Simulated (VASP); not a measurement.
Here is a VASP 6.6.1 calculation.

The input INCAR:

```
  PREC = Accurate
  ENCUT = 520
  EDIFF = 1E-6
  ISMEAR = 0
  SIGMA = 0.05
  LREAL = Auto
  LASPH = T
  NELM = 80
  ALGO = Normal
  ISIF = 2
  LWAVE = F
  LCHARG = F
  GGA = PE
  NBANDS = 30
```

Contents of KPOINTS:

```
regular mesh
0
Gamma
  5 6 4
```

The input POSCAR:

```
Be16H
1.0
   -2.2900000000     -3.9663960000      0.0000000000
    3.4350000000     -1.9831980000      0.0000000000
    0.0000000000      0.0000000000      7.1768600000
Be H
16 1
Direct
    0.7494710168      0.5068586983     -0.0054302299
    0.4839783762      0.3382481751      0.2497111550
    0.7494707343      0.5068547253      0.5048469665
    0.4985601029      0.3338240570      0.7497101797
    0.4958143162     -0.0041336873     -0.0047132033
    0.2513367806      0.8324251027      0.2497189579
    0.4958171603     -0.0041338291      0.5041433162
    0.2495567022      0.8278529398      0.7497209086
    0.2498946395      0.4973411134     -0.0015729720
    0.0178651113      0.3447799432      0.2497118517
    0.2498941407      0.4973300094      0.5010011342
    0.0008796656      0.3341940129      0.7497094830
    0.0030313417     -0.0037124389     -0.0045620229
    0.7480076168      0.8156510750      0.2497090650
    0.0030313067     -0.0037174113      0.5039965946
    0.7497477793      0.8380612561      0.7497140811
    0.7544340549      0.1723170264      0.2497207693
```

Potentials or basis: VASP PAW PBE potentials, release 64 (Be, H).

Launch:

```console
$ cat potpaw_PBE.64/Be/POTCAR potpaw_PBE.64/H/POTCAR > POTCAR
$ mpirun -np 1 vasp_std > vasp.out
```

Task: What does it give for the band gap on the k mesh?

Result: Zero (an odd number of electrons rules out a gap without spin polarisation).

Task: Predict the largest force.

Result: 0.026 eV/Å.

Forces on the atoms (eV/Å):
```
Be   0.000 -0.005  0.000
Be   0.024  0.010  0.000
Be   0.000 -0.005  0.000
Be   0.002 -0.001  0.000
Be   0.000 -0.002 -0.003
Be   0.002  0.006  0.000
Be  -0.001 -0.002  0.003
Be  -0.001  0.000  0.000
Be  -0.006  0.002  0.004
Be  -0.010 -0.011  0.000
Be  -0.005  0.001 -0.004
Be  -0.001 -0.002  0.000
Be  -0.002 -0.004 -0.001
Be  -0.020  0.002  0.000
Be  -0.003 -0.004  0.001
Be   0.007 -0.003  0.000
H    0.014  0.018  0.000
```

The PBE single point behind this (17 atoms in its input) took 9.9 min of wall time on one MPI rank of virtual AMD Turin. The host was shared with other jobs.
